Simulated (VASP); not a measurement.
# Ga (I4/mmm) in VASP: further runs

Runs on Ga. Level: r2SCAN. Tasks: single point.

All numbers are computed with VASP 6.6.1; they aren't measurements. Logs are shortened: lines on timing, memory, paths and dates and some standing lists are left out, and cuts for length are marked.

## Step 1: The cell of the first run

Symmetry: I4/mmm, No. 139, tetragonal system. The conventional cell has a = 2.769 Å, b = 2.769 Å, c = 4.622 Å, α = 90.00°, β = 90.00°, γ = 90.00°. Ga (site symmetry 4/mmm) has 12 Ga at 2.77 to 3.03 Å within 3.6 Å.

## Step 2: Single point, r2SCAN

Contents of POSCAR:

```
Ga
1.0
   -1.3843987196      1.3843987196      2.3112238365
    1.3843987196     -1.3843987196      2.3112238365
    1.3843987196      1.3843987196     -2.3112238365
Ga
1
Direct
    0.0000000000      0.0000000000      0.0000000000
```

Contents of INCAR.step1:

```
SYSTEM = Ga
PREC = Accurate
ENCUT = 550
ISMEAR = 0
SIGMA = 0.1
LREAL = .False.
LASPH = .True.
NELM = 120
NBANDS = 12
GGA = PE
ALGO = Normal
EDIFF = 1E-5
LWAVE = .True.
LCHARG = .False.
GGA_COMPAT = .False.
```

Contents of INCAR.step2:

```
SYSTEM = Ga
PREC = Accurate
ENCUT = 550
EDIFF = 1E-6
ISMEAR = 0
SIGMA = 0.1
LREAL = .False.
LASPH = .True.
NELM = 120
ALGO = Normal
ISIF = 2
LWAVE = .False.
LCHARG = .True.
METAGGA = R2SCAN
LMIXTAU = .True.
LELF = .True.
LVHAR = .True.
NBANDS = 12
ISTART = 1
GGA_COMPAT = .False.
```

Contents of KPOINTS:

```
regular mesh
0
Gamma
  10 10 10
  0 0 0
```

Potentials or basis: VASP PAW PBE potentials, release 64 (Ga_d).

On the command line:

```console
> cat potpaw_PBE.64/Ga_d/POTCAR > POTCAR
> cp INCAR.step1 INCAR
> mpirun -np 1 vasp_std > vasp.out
> cp INCAR.step2 INCAR
> mpirun -np 1 vasp_std > vasp.out
```

OUTCAR:

```text
SYSTEM = Ga
   PREC = Accurate
   ENCUT = 550
   EDIFF = 1E-6
   ISMEAR = 0
   LREAL = .False.
   LASPH = .True.
   NELM = 120
   ISIF = 2
   METAGGA = R2SCAN
   ISTART = 1

 ion  position               nearest neighbor table
   1  0.000  0.000  0.000-

  LATTYP: Found a body centered tetragonal cell.
 ALAT       =     2.7687974392
 C/A-ratio  =     1.6694784557

  Lattice vectors:

 A1 = (  -1.3843987196,   1.3843987196,   2.3112238365)
 A2 = (   1.3843987196,  -1.3843987196,   2.3112238365)
 A3 = (   1.3843987196,   1.3843987196,  -2.3112238365)

Analysis of symmetry for initial positions (statically):
=====================================================================
 Subroutine PRICEL returns:
 Original cell was already a primitive cell.

 Routine SETGRP: Setting up the symmetry group for a
 body centered tetragonal supercell.

 Subroutine GETGRP returns: Found 16 space group operations
 (whereof 16 operations were pure point group operations)
 out of a pool of 16 trial point group operations.

The static configuration has the point symmetry D_4h.

Analysis of symmetry for dynamics (positions and initial velocities):
=====================================================================
 Subroutine PRICEL returns:
 Original cell was already a primitive cell.

 Routine SETGRP: Setting up the symmetry group for a
 body centered tetragonal supercell.

 Subroutine GETGRP returns: Found 16 space group operations
 (whereof 16 operations were pure point group operations)
 out of a pool of 16 trial point group operations.

The dynamic configuration has the point symmetry D_4h.

 Subroutine INISYM returns: Found 16 space group operations
 (whereof 16 operations are pure point group operations),
 and found     1 'primitive' translations

----------------------------------------------------------------------------------------

                                     Primitive cell

  volume of cell :      17.7184

  direct lattice vectors                    reciprocal lattice vectors
    -1.384398720  1.384398720  2.311223836     0.000000000  0.361167627  0.216335602
     1.384398720 -1.384398720  2.311223836     0.361167627  0.000000000  0.216335602
     1.384398720  1.384398720 -2.311223836     0.361167627  0.361167627  0.000000000

  length of vectors
     3.029005654  3.029005654  3.029005654     0.421002550  0.421002550  0.510768156

  position of ions in fractional coordinates (direct lattice)
     0.000000000  0.000000000  0.000000000

  ion indices of the primitive-cell ions
   primitive index   ion index
                 1           1

----------------------------------------------------------------------------------------

 KPOINTS: regular mesh

Automatic generation of k-mesh.
 Grid dimensions read from file:
 generate k-points for:   10   10   10

 Generating k-lattice:

  Cartesian coordinates                     Fractional coordinates (reciprocal lattice)
     0.000000000  0.036116763  0.021633560     0.100000000  0.000000000 -0.000000000
     0.036116763  0.000000000  0.021633560     0.000000000  0.100000000 -0.000000000
     0.036116763  0.036116763  0.000000000     0.000000000  0.000000000  0.100000000

  Length of vectors
     0.042100255  0.042100255  0.051076816

  Shift w.r.t. Gamma in fractional coordinates (k-lattice)
     0.000000000  0.000000000  0.000000000

 Subroutine IBZKPT returns following result:
 ===========================================

 Found    102 irreducible k-points:

 Following reciprocal coordinates:
            Coordinates               Weight
  0.000000  0.000000  0.000000      1.000000
  0.100000 -0.000000  0.000000      8.000000
  0.200000 -0.000000  0.000000      8.000000
  0.300000  0.000000  0.000000      8.000000
  0.400000 -0.000000  0.000000      8.000000
  0.500000  0.000000  0.000000      4.000000
[... 16 lines left out ...]
  0.300000  0.300000  0.000000      8.000000
  0.400000  0.300000  0.000000     16.000000
 [... further k-points ...]
   k-points           NKPTS =    102   k-points in BZ     NKDIM =    102   number of bands    NBANDS=     12
   number of dos      NEDOS =    301   number of ions     NIONS =      1
   total plane-waves  NPLWV =  13824
   dimension x,y,z NGX =    24 NGY =   24 NGZ =   24
   dimension x,y,z NGXF=    48 NGYF=   48 NGZF=   48
   ions per type =               1
   NGX,Y,Z   is equivalent  to a cutoff of  13.17, 13.17, 13.17 a.u.
   NGXF,Y,Z  is equivalent  to a cutoff of  26.34, 26.34, 26.34 a.u.
 SYSTEM =  Ga
   PREC   = accura    normal or accurate (medium, high low for compatibility)
   ISTART =      1    job   : 0-new  1-cont  2-samecut
   ICHARG =      0    charge: 1-file 2-atom 10-const
   ISPIN  =      1    spin polarized calculation?
   LNONCOLLINEAR =      F non collinear calculations
   LSORBIT =      F    spin-orbit coupling
   LASPH  =      T    aspherical Exc in radial PAW
   ENCUT  =  550.0 eV  40.42 Ry    6.36 a.u.   5.79  5.79  5.79*2*pi/ulx,y,z
   NELM   =    120;   NELMIN=  2; NELMDL=  0     # of ELM steps
   EDIFF  = 0.1E-05   stopping-criterion for ELM
   LREAL  =      F    real-space projection
   EDIFFG = 0.1E-04   stopping-criterion for IOM
   NSW    =      0    number of steps for IOM
   IBRION =     -1    ionic relax: 0-MD 1-quasi-New 2-CG
   NFREE  =      0    steps in history (QN), initial steepest desc. (CG)
   ISIF   =      2    stress and relaxation
   ISYM   =      2    0-nonsym 1-usesym 2-fastsym
   POTIM  = 0.5000    time-step for ionic-motion
   TEBEG  =    0.0;   TEEND  =   0.0 temperature during run
   PSTRESS=    0.0 pullay stress
   NELECT =      13.0000    total number of electrons
   NUPDOWN=      -1.0000    fix difference up-down
   EMIN   =  10.00;   EMAX   =-10.00  energy-range for DOS
   EFERMI =   0.00;   METHOD = LEGACY
   ISMEAR =     0;   SIGMA  =   0.10  broadening in eV -4-tet -1-fermi 0-gaus
   EFERMI_NEDOS =   21; number of points for ismear=-14 and -15
   IALGO  =     38    algorithm
   IMIX   =      4    mixing-type and parameters
     AMIX     =   0.40;   BMIX     =  1.00
     AMIX_MAG =   1.60;   BMIX_MAG =  1.00
  volume/ion in A,a.u.               =      17.72       119.57
  Fermi-wavevector in a.u.,A,eV,Ry     =   1.476549  2.790273 29.663375  2.180197
  Thomas-Fermi vector in A             =   2.591062
   LORBIT       =      0    0 simple, 1 ext, 2 COOP (PROOUT), +10 PAW based schemes
   METAGGA = R2SCAN    functional components
   LHFCALC =     F    Hartree Fock is set to
   AEXX    =    0.0000 exact exchange contribution
   IVDW    =     0    specifies the selected vdW correction
   LEPSILON=     F    determine dielectric tensor
   LRPA    =     F    only Hartree local field effects (RPA)
 non-spin polarized calculation
 Gauss-broadening in eV      SIGMA  =   0.10
  energy-cutoff  :      550.00
  volume of cell :       17.72
 maximum number of plane-waves:       532
   NGX = 11   NGY = 11   NGZ = 11

 number of electron      12.9999997 magnetization

 Free energy of the ion-electron system (eV)
  ---------------------------------------------------
  ext. energy  EPLUGINS =         0.00000000
  ---------------------------------------------------
  free energy    TOTEN  =       -11.30105260 eV

  energy without entropy =      -11.29872112  energy(sigma->0) =      -11.29988686

 E-fermi :   5.9955     XC(G=0): -12.5391

 val. band max:        5.9944311371   @ k =   0.5000   0.3000   0.0000
 cond. band min:       6.0980530957   @ k =  -0.4000  -0.4000   0.1000
 fundamental gap:      0.1036219586
 Fermi energy:         5.9954697871

 k-point     1 :       0.0000    0.0000    0.0000
  band No.  band energies     occupation
      1      -9.6033      2.00000
      2      -9.4409      2.00000
      3      -9.4019      2.00000
      4      -9.4019      2.00000
      5      -9.2275      2.00000
      6      -6.1067      2.00000
      7      19.5496      0.00000
      8      19.8044      0.00000
      9      19.8044      0.00000
     10      23.0548      0.00000
     11      23.4604      0.00000
     12      24.2115      0.00000

 k-point     2 :       0.1000   -0.0000    0.0000
  band No.  band energies     occupation
      1      -9.5860      2.00000
      2      -9.4370      2.00000
      3      -9.4060      2.00000
      4      -9.3909      2.00000
      5      -9.2371      2.00000
      6      -5.8191      2.00000
      7      16.7895      0.00000
      8      18.6015      0.00000
      9      19.5681      0.00000
     10      21.8962      0.00000
     11      23.1097      0.00000
     12      24.9516      0.00000

 k-point     3 :       0.2000   -0.0000    0.0000
  band No.  band energies     occupation
      1      -9.5604      2.00000
      2      -9.4621      2.00000
      3      -9.3680      2.00000
      4      -9.3671      2.00000
      5      -9.2569      2.00000
      6      -4.9457      2.00000
      7      12.3505      0.00000
      8      16.9629      0.00000
      9      19.2172      0.00000
     10      20.5791      0.00000
     11      22.4960      0.00000
     12      26.6584      0.00000

 k-point     4 :       0.3000    0.0000    0.0000
  band No.  band energies     occupation
      1      -9.5558      2.00000
      2      -9.5119      2.00000
      3      -9.3604      2.00000
      4      -9.2832      2.00000
      5      -9.2582      2.00000
      6      -3.4745      2.00000
      7       8.1735      0.00000
      8      15.5958      0.00000
      9      19.0972      0.00000
     10      19.4520      0.00000
     11      22.4927      0.00000
     12      26.1747      0.00000

 k-point     5 :       0.4000   -0.0000    0.0000
  band No.  band energies     occupation
      1      -9.5710      2.00000
      2      -9.5465      2.00000
      3      -9.3764      2.00000
      4      -9.2377      2.00000
      5      -9.2050      2.00000
      6      -1.4137      2.00000
      7       4.4624      2.00000
      8      14.7215      0.00000
      9      18.7611      0.00000
     10      19.2201      0.00000
     11      22.8469      0.00000
     12      24.5619      0.00000
[... 228 lines left out ...]
      1      -9.5217      2.00000
      2      -9.4322      2.00000
      3      -9.3715      2.00000
      4      -9.3436      2.00000
      5      -9.2762      2.00000
      6      -3.2501      2.00000
      7      11.1417      0.00000
      8      13.7264      0.00000
      9      15.8171      0.00000
     10      18.2270      0.00000
     11      19.7153      0.00000
     12      24.7068      0.00000

 k-point    22 :      -0.2000    0.2000    0.0000
  band No.  band energies     occupation
      1      -9.4872      2.00000
      2      -9.4348      2.00000
      3      -9.3993      2.00000
      4      -9.3562      2.00000
      5      -9.3058      2.00000
      6      -4.4043      2.00000
      7      14.2087      0.00000
      8      15.3111      0.00000
      9      16.3376      0.00000
     10      17.7419      0.00000
     11      21.6841      0.00000
     12      25.3841      0.00000

 k-point    23 :       0.3000    0.3000    0.0000
  band No.  band energies     occupation
      1      -9.5191      2.00000
      2      -9.3936      2.00000
      3      -9.3882      2.00000
      4      -9.3233      2.00000
      5      -9.2721      2.00000
      6       0.5057      2.00000
      7       7.0585      0.00000
      8       8.0626      0.00000
      9      12.5634      0.00000
     10      18.2327      0.00000
     11      25.6567      0.00000
     12      26.2695      0.00000

 k-point    24 :       0.4000    0.3000    0.0000
  band No.  band energies     occupation
      1      -9.5598      2.00000
      2      -9.4689      2.00000
      3      -9.3313      2.00000
      4      -9.3156      2.00000
      5      -9.1975      2.00000
      6       2.8316      2.00000
      7       4.3447      2.00000
      8       8.5856      0.00000
      9      11.8587      0.00000
     10      16.7625      0.00000
     11      24.6676      0.00000
     12      26.2141      0.00000

 [... further k-points ...]

------------------------ aborting loop because EDIFF is reached ----------------------------------------

  FORCE on cell =-STRESS in cart. coord.  units (eV):
  Direction    XX          YY          ZZ          XY          YZ          ZX
  --------------------------------------------------------------------------------------
  -------------------------------------------------------------------------------------
  Total        0.2052866      0.2052866     -0.1902967      0.0000000      0.0000000      0.0000000
  in kB       18.5629442     18.5629442    -17.2074840      0.0000000      0.0000000      0.0000000
  external PRESSURE =       6.6394681 kB  Pullay stress =       0.0000000 kB

 VOLUME and BASIS-vectors are now :
 -----------------------------------------------------------------------------
  energy-cutoff  :      550.00
  volume of cell :       17.72
      direct lattice vectors                 reciprocal lattice vectors
    -1.384398720  1.384398720  2.311223836     0.000000000  0.361167627  0.216335602
     1.384398720 -1.384398720  2.311223836     0.361167627  0.000000000  0.216335602
     1.384398720  1.384398720 -2.311223836     0.361167627  0.361167627  0.000000000

 POSITION                                       TOTAL-FORCE (eV/Angst)
 -----------------------------------------------------------------------------------
      0.00000      0.00000      0.00000        -0.000000      0.000000     -0.000000
 -----------------------------------------------------------------------------------
    total drift:                                0.000000      0.000000      0.000000

  FREE ENERGIE OF THE ION-ELECTRON SYSTEM (eV)
  ---------------------------------------------------
  free  energy   TOTEN  =       -11.3010526017 eV

  energy  without entropy=      -11.2987211160  energy(sigma->0) =      -11.29988686
```

Run time: 2.4 min. Hardware: 1 thread of Oxide Virtual Turin-like, shared host; peak memory 0.12 GiB.

Results:

| Quantity | Value |
| --- | --- |
| Free energy | -11.3011 eV |
| Pressure | 0.7 GPa |
| Band gap on the k mesh | zero (an odd number of electrons rules out a gap without spin polarisation) |

Levels at points of the mesh, in eV from the Fermi level:
| k point | band 4 | band 5 | band 6 | band 7 | band 8 | band 9 |
| --- | --- | --- | --- | --- | --- | --- |
| (0.00, 0.00, 0.00) | -15.40 | -15.22 | -12.10 | 13.55 | 13.81 | 13.81 |
| (0.50, 0.00, 0.00) | -15.22 | -15.17 | -5.05 | -4.45 | 8.43 | 12.54 |
| (0.50, 0.50, 0.00) | -15.22 | -15.07 | -2.17 | -0.74 | 3.95 | 5.48 |
| (0.50, 0.50, 0.50) | -15.19 | -15.17 | -4.57 | -4.19 | 7.62 | 7.62 |

Caveat: the PAW data sets were made with another functional, which shifts forces and pressure a little.

## Step 3: Single point, r2SCAN

This run uses another cell than the first one, of 17.85 Å³/atom.

Contents of POSCAR:

```
Ga
1.0
   -1.3960260672      1.3960260672      2.2902013132
    1.3960260672     -1.3960260672      2.2902013132
    1.3960260672      1.3960260672     -2.2902013132
Ga
1
Direct
    0.0000000000      0.0000000000      0.0000000000
```

Contents of INCAR.step1:

```
SYSTEM = Ga
PREC = Accurate ; ENCUT = 550
ISMEAR = 0 ; SIGMA = 0.1
LREAL = .FALSE. ; LASPH = .TRUE.
NELM = 120 ; NBANDS = 12
GGA = PE ; ALGO = Normal
EDIFF = 1E-5 ; LWAVE = .TRUE.
LCHARG = .FALSE. ; GGA_COMPAT = .FALSE.
```

Contents of INCAR.step2:

```
SYSTEM = Ga
PREC = Accurate ; ENCUT = 550
EDIFF = 1E-6 ; ISMEAR = 0
SIGMA = 0.1 ; LREAL = .FALSE.
LASPH = .TRUE. ; NELM = 120
ALGO = Normal ; ISIF = 2
LWAVE = .FALSE. ; LCHARG = .FALSE.
METAGGA = R2SCAN ; LMIXTAU = .TRUE.
NBANDS = 12 ; ISTART = 1
GGA_COMPAT = .FALSE.
```

Contents of KPOINTS:

```
regular mesh
0
G
  28 28 28
  0 0 0
```

Potentials or basis: VASP PAW PBE potentials, release 64 (Ga_d).

On the command line:

```console
> cat potpaw_PBE.64/Ga_d/POTCAR > POTCAR
> cp INCAR.step1 INCAR
> mpirun -np 1 vasp_std > vasp.out
> cp INCAR.step2 INCAR
> mpirun -np 1 vasp_std > vasp.out
```

Wall time 32 min (1 thread of Oxide Virtual Turin-like, shared host); peak memory 0.42 GiB.

The run converged. Its results:

* Free energy: -11.3099 eV
* Pressure: 0.0 GPa
* Band gap on the k mesh: zero (an odd number of electrons rules out a gap without spin polarisation)

Levels at points of the mesh, in eV from the Fermi level:
```
           k point  band 3  band 4  band 5  band 6  band 7  band 8  band 9  band 10
(0.00, 0.00, 0.00)  -15.46  -15.46  -15.29  -12.10   13.53   13.63   13.63    16.93
(0.50, 0.00, 0.00)  -15.44  -15.28  -15.23   -5.13   -4.48    8.60   12.74    12.93
(0.50, 0.50, 0.00)  -15.29  -15.28  -15.14   -2.30   -0.98    4.00    5.36     8.40
(0.50, 0.50, 0.50)  -15.24  -15.24  -15.24   -4.39   -4.11    7.28    7.28    10.40
```

Caveat: the PAW data sets were made with another functional, which shifts forces and pressure a little.

The gap in the log of VASP goes by the Fermi energy; the results here count the filled bands.